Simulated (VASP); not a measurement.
Set up this calculation in VASP 6.6.1, as the native input.

| Item | Value |
| --- | --- |
| Task | single point |
| Functional | PBEsol |
| Potentials or basis | VASP PAW PBE potentials, release 64 (Hf_pv, H) |
| Cutoff | 520 eV |
| k mesh | 6 × 6 × 8 |
| Occupations | gaussian, width 0.1 eV |
| Spin | no spin polarisation |
| Dipole correction | no |
| Further INCAR settings | ALGO = Normal; EDIFF = 1e-06; NBANDS = 14 |

The structure of HfH3 lies in POSCAR:

```
HfH3
1.0
   -1.5173718024      1.5127131873      3.0645248884
    1.5000962181     -1.5230054969      3.0610113946
    1.5468286046      1.5524622992     -3.0697032564
Hf H
1 3
Direct
   -0.0024305493     -0.0042840789     -0.0091115044
    0.7327366297      0.2575173375      0.4856980368
    0.2215217176      0.7214417898      0.4819484928
    0.5036319239      0.5125146431     -0.0209624567
```

These files were run (other wordings do the same):

INCAR

```
SYSTEM = HfH3
ALGO = Normal ; EDIFF = 1E-6
ENCUT = 520 ; GGA = PS
ISIF = 2 ; ISMEAR = 0
LASPH = .True. ; LCHARG = .False.
LREAL = .False. ; LWAVE = .False.
NBANDS = 14 ; NELM = 80
PREC = Accurate ; SIGMA = 0.1
```

KPOINTS

```
k-points
0
Gamma
  6 6 8
  0 0 0
```

Potentials or basis: VASP PAW PBE potentials, release 64 (Hf_pv, H).

The run is started by

```bash
$ cat potpaw_PBE.64/Hf_pv/POTCAR potpaw_PBE.64/H/POTCAR > POTCAR
$ mpirun -np 1 vasp_std > vasp.out
```

Results of the run:

- Pressure: -5.5 GPa
- Largest force: 0.523 eV/Å

Caveat: the k points lie up to 0.38 Å⁻¹ apart; the PAW data sets were made with another functional, which shifts forces and pressure a little.

Run time: 56 s on 1 thread of Intel(R) Xeon(R) 6975P-C (Granite Rapids) (shared host), peak memory 0.19 GiB.
